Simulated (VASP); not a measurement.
# GaN in VASP: single point with PBE

Aim: the single point of GaN with PBE.

Program: VASP 6.6.1. These are calculated values, not measurements. Logs are shortened: lines on timing, memory, paths and dates and some standing lists are left out, and cuts for length are marked.

## 1. The cell of the first run

The cell holds a slab with vacuum, 2 atoms: a = 3.243 Å, b = 3.243 Å, c = 23.180 Å, α = 90.00°, β = 90.00°, γ = 120.00°.

## 2. Single point, PBE

Contents of INCAR:

```
SYSTEM = GaN
PREC = Accurate
ENCUT = 520
EDIFF = 1E-6
ISMEAR = 0
SIGMA = 0.04
LREAL = .FALSE.
LASPH = .TRUE.
NELM = 120
ALGO = Normal
ISIF = 2
LWAVE = .FALSE.
LCHARG = .TRUE.
LDIPOL = .TRUE.
IDIPOL = 3
DIPOL = 0.5 0.5 0.301
GGA = PE
LELF = .TRUE.
LVHAR = .TRUE.
LVACPOTAV = .TRUE.
NBANDS = 16
GGA_COMPAT = .FALSE.
NELMDL = -8
```

Contents of KPOINTS:

```
Automatic mesh
0
G
  12 12 1
  0 0 0
```

Contents of POSCAR:

```
GaN
1.0
    3.2431351871      0.0000000000      0.0000000000
   -1.6215675935      2.8086374599      0.0000000000
    0.0000000000      0.0000000000     23.1800000000
Ga N
1 1
Direct
    0.3333333333      0.6666666667      0.3014421249
    0.6666666667      0.3333333333      0.3014269983
```

Potentials or basis: VASP PAW PBE potentials, release 64 (Ga_d, N).

Run with:

```sh
$ cat potpaw_PBE.64/Ga_d/POTCAR potpaw_PBE.64/N/POTCAR > POTCAR
$ mpirun -np 1 vasp_std > vasp.out
```

OUTCAR:

```text
SYSTEM = GaN
   PREC = Accurate
   ENCUT = 520
   EDIFF = 1E-6
   ISMEAR = 0
   LREAL = .FALSE.
   LASPH = .TRUE.
   NELM = 120
   ISIF = 2
   GGA = PE
   NELMDL = -8

 ion  position               nearest neighbor table
   1  0.333  0.667  0.301-   2 1.87   2 1.87   2 1.87
   2  0.667  0.333  0.301-   1 1.87   1 1.87   1 1.87

  LATTYP: Found a hexagonal cell.
 ALAT       =     3.2431351871
 C/A-ratio  =     7.1474047990

  Lattice vectors:

 A1 = (   3.2431351871,   0.0000000000,   0.0000000000)
 A2 = (  -1.6215675935,   2.8086374599,   0.0000000000)
 A3 = (   0.0000000000,   0.0000000000,  23.1800000000)

Analysis of symmetry for initial positions (statically):
=====================================================================
 Subroutine PRICEL returns:
 Original cell was already a primitive cell.

 Routine SETGRP: Setting up the symmetry group for a
 hexagonal supercell.

 Subroutine GETGRP returns: Found  6 space group operations
 (whereof  6 operations were pure point group operations)
 out of a pool of 24 trial point group operations.

The static configuration has the point symmetry C_3v.

Analysis of symmetry for dynamics (positions and initial velocities):
=====================================================================
 Subroutine PRICEL returns:
 Original cell was already a primitive cell.

 Routine SETGRP: Setting up the symmetry group for a
 hexagonal supercell.

 Subroutine GETGRP returns: Found  6 space group operations
 (whereof  6 operations were pure point group operations)
 out of a pool of 24 trial point group operations.

The dynamic configuration has the point symmetry C_3v.

 Subroutine INISYM returns: Found  6 space group operations
 (whereof  6 operations are pure point group operations),
 and found     1 'primitive' translations

----------------------------------------------------------------------------------------

                                     Primitive cell

  volume of cell :     211.1418

  direct lattice vectors                    reciprocal lattice vectors
     3.243135187  0.000000000  0.000000000     0.308343607  0.178022264  0.000000000
    -1.621567594  2.808637460  0.000000000     0.000000000  0.356044528  0.000000000
     0.000000000  0.000000000 23.180000000     0.000000000  0.000000000  0.043140638

  length of vectors
     3.243135187  3.243135187 23.180000000     0.356044528  0.356044528  0.043140638

  position of ions in fractional coordinates (direct lattice)
     0.333333333  0.666666667  0.301442125
     0.666666667  0.333333333  0.301426998

  ion indices of the primitive-cell ions
   primitive index   ion index
                 1           1
                 2           2

----------------------------------------------------------------------------------------

 KPOINTS: Automatic mesh

Automatic generation of k-mesh.
 Grid dimensions read from file:
 generate k-points for:   12   12    1

 Generating k-lattice:

  Cartesian coordinates                     Fractional coordinates (reciprocal lattice)
     0.025695301  0.014835189  0.000000000     0.083333333 -0.000000000  0.000000000
     0.000000000  0.029670377  0.000000000     0.000000000  0.083333333  0.000000000
     0.000000000  0.000000000  0.043140638     0.000000000  0.000000000  1.000000000

  Length of vectors
     0.029670377  0.029670377  0.043140638

  Shift w.r.t. Gamma in fractional coordinates (k-lattice)
     0.000000000  0.000000000  0.000000000

 Subroutine IBZKPT returns following result:
 ===========================================

 Found     19 irreducible k-points:

 Following reciprocal coordinates:
            Coordinates               Weight
  0.000000  0.000000  0.000000      1.000000
  0.083333  0.000000  0.000000      6.000000
  0.166667 -0.000000  0.000000      6.000000
  0.250000  0.000000  0.000000      6.000000
  0.333333  0.000000  0.000000      6.000000
  0.416667  0.000000  0.000000      6.000000
[... 11 lines left out ...]
  0.333333  0.250000  0.000000     12.000000
  0.333333  0.333333  0.000000      2.000000
   k-points           NKPTS =     19   k-points in BZ     NKDIM =     19   number of bands    NBANDS=     16
   number of dos      NEDOS =    301   number of ions     NIONS =      2
   total plane-waves  NPLWV = 103680
   dimension x,y,z NGX =    24 NGY =   24 NGZ =  180
   dimension x,y,z NGXF=    48 NGYF=   48 NGZF=  360
   ions per type =               1   1
   NGX,Y,Z   is equivalent  to a cutoff of  12.30, 12.30, 12.91 a.u.
   NGXF,Y,Z  is equivalent  to a cutoff of  24.61, 24.61, 25.82 a.u.
 SYSTEM =  GaN
   PREC   = accura    normal or accurate (medium, high low for compatibility)
   ISTART =      0    job   : 0-new  1-cont  2-samecut
   ICHARG =      2    charge: 1-file 2-atom 10-const
   ISPIN  =      1    spin polarized calculation?
   LNONCOLLINEAR =      F non collinear calculations
   LSORBIT =      F    spin-orbit coupling
   LASPH  =      T    aspherical Exc in radial PAW
   ENCUT  =  520.0 eV  38.22 Ry    6.18 a.u.   6.03  6.03 43.10*2*pi/ulx,y,z
   NELM   =    120;   NELMIN=  2; NELMDL= -8     # of ELM steps
   EDIFF  = 0.1E-05   stopping-criterion for ELM
   LREAL  =      F    real-space projection
   EDIFFG = 0.1E-04   stopping-criterion for IOM
   NSW    =      0    number of steps for IOM
   IBRION =     -1    ionic relax: 0-MD 1-quasi-New 2-CG
   NFREE  =      0    steps in history (QN), initial steepest desc. (CG)
   ISIF   =      2    stress and relaxation
   ISYM   =      2    0-nonsym 1-usesym 2-fastsym
   POTIM  = 0.5000    time-step for ionic-motion
   TEBEG  =    0.0;   TEEND  =   0.0 temperature during run
   PSTRESS=    0.0 pullay stress
   NELECT =      18.0000    total number of electrons
   NUPDOWN=      -1.0000    fix difference up-down
   EMIN   =  10.00;   EMAX   =-10.00  energy-range for DOS
   EFERMI =   0.00;   METHOD = LEGACY
   ISMEAR =     0;   SIGMA  =   0.04  broadening in eV -4-tet -1-fermi 0-gaus
   EFERMI_NEDOS =   21; number of points for ismear=-14 and -15
   IALGO  =     38    algorithm
   IMIX   =      4    mixing-type and parameters
     AMIX     =   0.40;   BMIX     =  1.00
     AMIX_MAG =   1.60;   BMIX_MAG =  1.00
  volume/ion in A,a.u.               =     105.57       712.43
  Fermi-wavevector in a.u.,A,eV,Ry     =   0.720512  1.361569  7.063286  0.519137
  Thomas-Fermi vector in A             =   1.809982
   LORBIT       =      0    0 simple, 1 ext, 2 COOP (PROOUT), +10 PAW based schemes
   GGA     = PE    functional components
   LHFCALC =     F    Hartree Fock is set to
   AEXX    =    0.0000 exact exchange contribution
   IVDW    =     0    specifies the selected vdW correction
   LEPSILON=     F    determine dielectric tensor
   LRPA    =     F    only Hartree local field effects (RPA)
 non-spin polarized calculation
 Gauss-broadening in eV      SIGMA  =   0.04
  energy-cutoff  :      520.00
  volume of cell :      211.14
 maximum number of plane-waves:      5742
   NGX = 13   NGY = 13   NGZ = 87

 dipolmoment           0.000000      0.000000      0.000021 electrons x Angstroem

 number of electron      17.9999997 magnetization

 dipolmoment           0.000000      0.000000     -0.000100 electrons x Angstroem

 Free energy of the ion-electron system (eV)
  ---------------------------------------------------
  ext. energy  EPLUGINS =         0.00000000
  ---------------------------------------------------
  free energy    TOTEN  =       -11.44422734 eV

  energy without entropy =      -11.44422734  energy(sigma->0) =      -11.44422734

 E-fermi :  -3.9443     XC(G=0):  -1.8887

 val. band max:       -4.1910743656   @ k =   0.3333   0.3333   0.0000
 cond. band min:      -2.2120895383   @ k =   0.0000   0.0000   0.0000
 fundamental gap:      1.9789848273
 Fermi energy:        -3.9442707270

 k-point     1 :       0.0000    0.0000    0.0000
  band No.  band energies     occupation
      1     -19.3473      2.00000
      2     -17.5932      2.00000
      3     -17.5932      2.00000
      4     -17.3929      2.00000
      5     -17.3929      2.00000
      6     -16.6999      2.00000
[... 8 lines left out ...]
     15       2.5440      0.00000
     16       2.8590      0.00000

 k-point     2 :       0.0833    0.0000    0.0000
  band No.  band energies     occupation
      1     -19.2985      2.00000
      2     -17.5981      2.00000
      3     -17.5754      2.00000
      4     -17.4004      2.00000
      5     -17.3940      2.00000
      6     -16.6604      2.00000
[... 8 lines left out ...]
     15       2.6903      0.00000
     16       2.9323      0.00000

 k-point     3 :       0.1667   -0.0000    0.0000
  band No.  band energies     occupation
      1     -19.1699      2.00000
      2     -17.6055      2.00000
      3     -17.5261      2.00000
      4     -17.4209      2.00000
      5     -17.3970      2.00000
      6     -16.5374      2.00000
[... 8 lines left out ...]
     15       3.1074      0.00000
     16       3.1417      0.00000

 k-point     4 :       0.2500    0.0000    0.0000
  band No.  band energies     occupation
      1     -19.0097      2.00000
      2     -17.6014      2.00000
      3     -17.4571      2.00000
      4     -17.4482      2.00000
      5     -17.4012      2.00000
      6     -16.3183      2.00000
[... 8 lines left out ...]
     15       3.5174      0.00000
     16       3.6697      0.00000

 k-point     5 :       0.3333    0.0000    0.0000
  band No.  band energies     occupation
      1     -18.8749      2.00000
      2     -17.5811      2.00000
      3     -17.4749      2.00000
      4     -17.4054      2.00000
      5     -17.3861      2.00000
      6     -16.0065      2.00000
[... 8 lines left out ...]
     15       4.1864      0.00000
     16       4.2485      0.00000

 k-point     6 :       0.4167    0.0000    0.0000
  band No.  band energies     occupation
      1     -18.7958      2.00000
      2     -17.5572      2.00000
      3     -17.4940      2.00000
      4     -17.4085      2.00000
      5     -17.3327      2.00000
      6     -15.6814      2.00000
[... 8 lines left out ...]
     15       5.0294      0.00000
     16       5.1326      0.00000

 k-point     7 :       0.5000    0.0000    0.0000
  band No.  band energies     occupation
      1     -18.7713      2.00000
      2     -17.5470      2.00000
      3     -17.5010      2.00000
      4     -17.4096      2.00000
      5     -17.3129      2.00000
      6     -15.5308      2.00000
[... 8 lines left out ...]
     15       5.8781      0.00000
     16       5.8997      0.00000

 k-point     8 :       0.0833    0.0833    0.0000
  band No.  band energies     occupation
      1     -19.2097      2.00000
      2     -17.6056      2.00000
      3     -17.5407      2.00000
      4     -17.4141      2.00000
      5     -17.3964      2.00000
      6     -16.5789      2.00000
[... 8 lines left out ...]
     15       2.9774      0.00000
     16       3.0731      0.00000

 k-point     9 :       0.1667    0.0833    0.0000
  band No.  band energies     occupation
      1     -19.0651      2.00000
      2     -17.6102      2.00000
      3     -17.4799      2.00000
      4     -17.4372      2.00000
      5     -17.4008      2.00000
      6     -16.4055      2.00000
[... 8 lines left out ...]
     15       3.3614      0.00000
     16       3.5082      0.00000
[... 77 lines left out ...]
 k-point    14 :       0.2500    0.1667    0.0000
  band No.  band energies     occupation
      1     -18.8210      2.00000
      2     -17.6023      2.00000
      3     -17.4760      2.00000
      4     -17.4154      2.00000
      5     -17.3631      2.00000
      6     -15.8450      2.00000
[... 8 lines left out ...]
     15       4.4526      0.00000
     16       4.5299      0.00000

 k-point    15 :       0.3333    0.1667    0.0000
  band No.  band energies     occupation
      1     -18.7513      2.00000
      2     -17.5862      2.00000
      3     -17.4892      2.00000
      4     -17.4214      2.00000
      5     -17.3289      2.00000
      6     -15.5221      2.00000
[... 8 lines left out ...]
     15       5.2984      0.00000
     16       5.4035      0.00000

 k-point    16 :       0.4167    0.1667    0.0000
  band No.  band energies     occupation
      1     -18.7287      2.00000
      2     -17.5782      2.00000
      3     -17.4939      2.00000
      4     -17.4236      2.00000
      5     -17.3177      2.00000
      6     -15.3778      2.00000
[... 8 lines left out ...]
     15       6.2208      0.00000
     16       6.2526      0.00000

 k-point    17 :       0.2500    0.2500    0.0000
  band No.  band energies     occupation
      1     -18.7443      2.00000
      2     -17.6003      2.00000
      3     -17.4843      2.00000
      4     -17.4263      2.00000
      5     -17.3332      2.00000
      6     -15.5193      2.00000
[... 8 lines left out ...]
     15       5.1899      0.00000
     16       5.3068      0.00000

 k-point    18 :       0.3333    0.2500    0.0000
  band No.  band energies     occupation
      1     -18.7036      2.00000
      2     -17.5958      2.00000
      3     -17.4876      2.00000
      4     -17.4339      2.00000
      5     -17.3214      2.00000
      6     -15.2870      2.00000
[... 8 lines left out ...]
     15       6.0957      0.00000
     16       6.1957      0.00000

 k-point    19 :       0.3333    0.3333    0.0000
  band No.  band energies     occupation
      1     -18.6857      2.00000
      2     -17.5997      2.00000
      3     -17.4854      2.00000
      4     -17.4402      2.00000
      5     -17.3206      2.00000
      6     -15.1924      2.00000
[... 8 lines left out ...]
     15       6.8170      0.00000
     16       7.1687      0.00000

------------------------ aborting loop because EDIFF is reached ----------------------------------------

  FORCE on cell =-STRESS in cart. coord.  units (eV):
  Direction    XX          YY          ZZ          XY          YZ          ZX
  --------------------------------------------------------------------------------------
  -------------------------------------------------------------------------------------
  Total       -1.0497015     -1.0497015     -0.0106758     -0.0000000      0.0000000      0.0000000
  in kB       -7.9653016     -7.9653016     -0.0810095     -0.0000000      0.0000000      0.0000000
  external PRESSURE =      -5.3372042 kB  Pullay stress =       0.0000000 kB

 VOLUME and BASIS-vectors are now :
 -----------------------------------------------------------------------------
  energy-cutoff  :      520.00
  volume of cell :      211.14
      direct lattice vectors                 reciprocal lattice vectors
     3.243135187  0.000000000  0.000000000     0.308343607  0.178022264  0.000000000
    -1.621567594  2.808637460  0.000000000     0.000000000  0.356044528  0.000000000
     0.000000000  0.000000000 23.180000000     0.000000000  0.000000000  0.043140638

 POSITION                                       TOTAL-FORCE (eV/Angst)
 -----------------------------------------------------------------------------------
     -0.00000      1.87242      6.98743         0.000000     -0.000000     -0.001364
      1.62157      0.93621      6.98708        -0.000000      0.000000      0.001364
 -----------------------------------------------------------------------------------
    total drift:                                0.000005     -0.000003     -0.000146

  FREE ENERGIE OF THE ION-ELECTRON SYSTEM (eV)
  ---------------------------------------------------
  free  energy   TOTEN  =       -11.4442273445 eV

  energy  without entropy=      -11.4442273445  energy(sigma->0) =      -11.44422734

 vacuum level on the upper side and lower side of the slab         1.115         1.117
```

It took 70 s on 1 thread of AMD EPYC 9R45 (Zen 5), shared host; peak memory 0.28 GiB.

Results:

```
Free energy            : -11.4442 eV
Band gap on the k mesh : 1.98 eV (least direct gap 2.36 eV)
```

Levels at points of the mesh, in eV from the valence-band top:
| k point | band 7 | band 8 | band 9 | band 10 | band 11 | band 12 |
| --- | --- | --- | --- | --- | --- | --- |
| (0.00, 0.00, 0.00) | -2.48 | -0.38 | -0.38 | 1.98 | 4.77 | 5.09 |
| (0.50, 0.00, 0.00) | -6.02 | -2.08 | -0.33 | 4.69 | 5.02 | 8.14 |
